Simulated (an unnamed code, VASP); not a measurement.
## TaW5 in VASP and in the unnamed code

```xyz
6
Lattice="3.1992 0.0000 0.0000 0.0000 3.1992 0.0000 0.0000 0.0000 9.6323" Properties=species:S:1:pos:R:3 pbc="T T T"
Ta    1.5996    1.5996    4.8161
W     0.0000    0.0000    0.0000
W     1.5996    1.5996    1.5923
W     0.0000    0.0000    3.1640
W     0.0000    0.0000    6.4683
W     1.5996    1.5996    8.0400
```

Alike in both runs: task single point; functional PBE; k mesh 12 × 12 × 4; occupations tetrahedron; no spin polarisation.

|  | VASP | unnamed code |
| --- | --- | --- |
| version | VASP 6.6.1 | unnamed code |
| potentials or method | VASP PAW PBE potentials, release 64 (Ta_pv, W_sv) | scalar-relativistic, plane waves, PAW |
| plane-wave cutoff (eV) | 500 | 420 |
| valence electrons in the cell | 81 | 83 |

|  | VASP | unnamed code | unnamed code less VASP |
| --- | --- | --- | --- |
| gap on the k mesh at the Fermi level (eV) | none | none | - |
| pressure (GPa) | 0.5 | 0.1 | -0.41 |
| traceless stress, the component that is largest in VASP (GPa) | 0.18 | 0.09 | -0.087 |
| rms of the force components (eV/Å) | 0.006 | 0.004 | -0.0013 |

Atom by atom the forces differ by 0.005 eV/Å (rms over components). A gap of «none» marks a metal or a gap that the smearing closes. VASP's potentials hold 81 valence electrons a cell and the unnamed code's 83, so a difference there can come from the potentials and not from the codes. The unnamed code's warnings: band table not solved further, tetrahedron derivatives may miss energy slope.

Spin-orbit coupling is off throughout.

Time and hardware:

|  | VASP | unnamed code |
| --- | --- | --- |
| wall time | not given | 4.6 s |
| run on | 1 core | 4 threads |
| processor | virtual AMD Turin | Intel Xeon Platinum 8259CL (Skylake/Cascade Lake) |
| launch command | `mpirun -np 1 vasp_std > vasp.out` | `dft run input.yaml --threads 4 --pin off --max-ram 8192MiB --backend cpu --events-out ev --progress --plain --runs-dir out` |

Each time is that of a single run on a host shared with other jobs, which can slow it. A time includes anything else that the run computed. The unnamed code was a development build.
